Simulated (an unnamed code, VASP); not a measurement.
# Two plane-wave programs on SiO2

```
Si O
1.0
    -0.05459   -0.00367    4.71817
     6.20837   -0.04182   -0.06976
    -0.04182    6.17441   -0.00469
Si O
4 8
Direct
  0.74093 0.34378 0.01058
  0.24779 0.65053 0.00732
  0.00587 0.00946 0.34691
  0.50062 0.99282 0.66096
  0.50481 0.51092 0.09907
  0.98583 0.49896 0.88690
  0.86777 0.19622 0.20323
  0.63950 0.18832 0.80366
  0.12110 0.80156 0.19791
  0.37910 0.80998 0.79838
  0.74825 0.89349 0.48843
  0.25843 0.10396 0.49664
```

Change from the starting cell: cell x1, atoms moved at random (sigma 0.05 Å) and cell strained at random (1.5 %), then relaxed without symmetry.

Alike in both runs: task relaxation of cell and atoms; functional PBE; k mesh 4 × 2 × 2; occupations gaussian, width 0.1 eV; no spin polarisation.

|  | VASP | unnamed code |
| --- | --- | --- |
| version | VASP 6.6.1 | unnamed code |
| potentials or method | VASP PAW PBE potentials, release 64 (Si, O), cutoff 600 eV | scalar-relativistic, plane waves, PAW |
| valence electrons in the cell | 64 | 64 |

The unnamed code gave:

```
gap on the k mesh at the Fermi level, each at its own relaxed structure (eV) : 5.53
relaxed volume (Å³/atom)                                                     : 14.69
relaxed cell length with the largest relative difference (Å)                 : 6.081
```

Estimate VASP's values.

gap on the k mesh at the Fermi level, each at its own relaxed structure (eV): 5.53; relaxed volume (Å³/atom): 14.74; relaxed cell length with the largest relative difference (Å): 6.091.

The k mesh is coarse, so the values compare programs but aren't converged.

How long it took:

|  | VASP | unnamed code |
| --- | --- | --- |
| wall time | not given | 106 s |
| run on | 1 core | 1 thread |
| processor | Intel Xeon 6975P-C (Granite Rapids) | Arm Neoverse V1 |
| launch command | `mpirun -np 1 vasp_std > vasp.out` | `dft run input.yaml --threads 1 --pin off --max-ram 2560MiB --backend cpu --events-out ev --progress --plain --runs-dir out` |

Each time is that of a single run on a shared host, so it is rough. The unnamed code's time covers its whole relaxation, of 12 steps. The unnamed code was a development build.
